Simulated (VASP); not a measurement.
Runs of VASP 6.6.1 on CdTe. The structure is that of space group Cmcm (No. 63), or close to it. The cells are those of the table. 

| task | cell | gap on the mesh (eV) | pressure (GPa) | largest force (eV/Å) |
| --- | --- | --- | --- | --- |
| single point | a = 4.356, b = 4.356, c = 6.273 Å, angles 90.0, 90.0, 90.5°, 4 atoms | none | -1.3 | 0.06 |
| electric field gradients | a = 4.441, b = 4.441, c = 6.210 Å, angles 90.0, 90.0, 90.5°, 4 atoms | none | (a) | 0.08 |
| single point | a = 4.356, b = 4.356, c = 6.152 Å, angles 90.0, 90.0, 90.5°, 4 atoms | none | -0.6 | 0.05 |
| single point | a = 4.356, b = 4.356, c = 5.969 Å, angles 90.0, 90.0, 90.5°, 4 atoms | none | 0.9 | 0.03 |

Alike in all rows: level PBE; potentials or basis VASP PAW PBE potentials, release 64 (Cd, Te); no spin polarisation; k mesh 9 × 9 × 6; cutoff (eV) 520; smearing fermi-dirac 0.05 eV.

**Question.** Fill in the values left out.

**Answer.** (a) -2.4.

Caveats: spin-orbit coupling is left out, which moves the levels of the heavy elements.

A k mesh can miss the band edges, and the runs leave out spin-orbit coupling on Cd, Te.

A gap of «none» marks levels without a gap at the run's occupations.

Cost: 4 timed runs behind this (inputs of 4 atoms) took 73 s to 3.9 min of wall time each, on one MPI rank of AMD EPYC 9R14 (Zen 4) or Intel Xeon 6975P-C (Granite Rapids). Launch command: `mpirun -np 1 vasp_std > vasp.out`. The hosts were shared with other jobs.
